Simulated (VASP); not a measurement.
Set up this calculation in VASP 6.6.1, as the native input.

```yaml
Task: relaxation of cell and atoms
Functional: LDA
Potentials_or_basis: VASP PAW LDA potentials, release 64 (Na_pv, Al)
Cutoff: 500 eV
k_mesh: 11 × 11 × 11
Occupations: fermi-dirac, width 0.05 eV
Spin: no spin polarisation
Dipole_correction: no
Further_INCAR_settings: ALGO = Normal; EDIFF = 1e-07; IBRION = 2; EDIFFG = -0.005; NSW = 70; ISIF = 3
```

The structure of NaAl (CsCl type) lies in POSCAR:

```
NaAl
1.0
    3.6769040991      0.0000000000      0.0000000000
    0.0000000000      3.6769040991      0.0000000000
    0.0000000000      0.0000000000      3.6769040991
Na Al
1 1
Direct
    0.0000000000      0.0000000000      0.0000000000
    0.5000000000      0.5000000000      0.5000000000
```

One way to write it, as run:

INCAR

```
PREC = Accurate
ENCUT = 500
EDIFF = 1E-7
ISMEAR = -1
SIGMA = 0.05
LREAL = False
LASPH = True
NELM = 120
ALGO = Normal
ISIF = 3
LWAVE = False
LCHARG = False
IBRION = 2
NSW = 70
EDIFFG = -0.005
GGA_COMPAT = False
NELMIN = 4
```

KPOINTS

```
Automatic mesh
0
Gamma
  11 11 11
```

Potentials or basis: VASP PAW LDA potentials, release 64 (Na_pv, Al).

Launch:

```sh
$ cat potpaw_LDA.64/Na_pv/POTCAR potpaw_LDA.64/Al/POTCAR > POTCAR
$ mpirun -np 1 vasp_std > vasp.out
```

Results of the run:

```json
{"Relaxed volume": "21.76 Å³/atom", "Relaxed cell": "a = 3.517 Å, b = 3.517 Å, c = 3.517 Å, α = 90.00°, β = 90.00°, γ = 90.00°", "Space group after relaxing (to 0.1 Å)": "Pm-3m (No. 221)", "Energy gained by relaxing": "31.4 meV/atom", "Ionic steps": "4", "Pressure after relaxing": "0.0 GPa", "Band gap on the k mesh": "zero (bands 5 and 6 overlap by 4.85 eV)"}
```

Wall time 65 s on 1 thread of Intel Xeon 8259CL (shared host), peak memory 0.15 GiB.
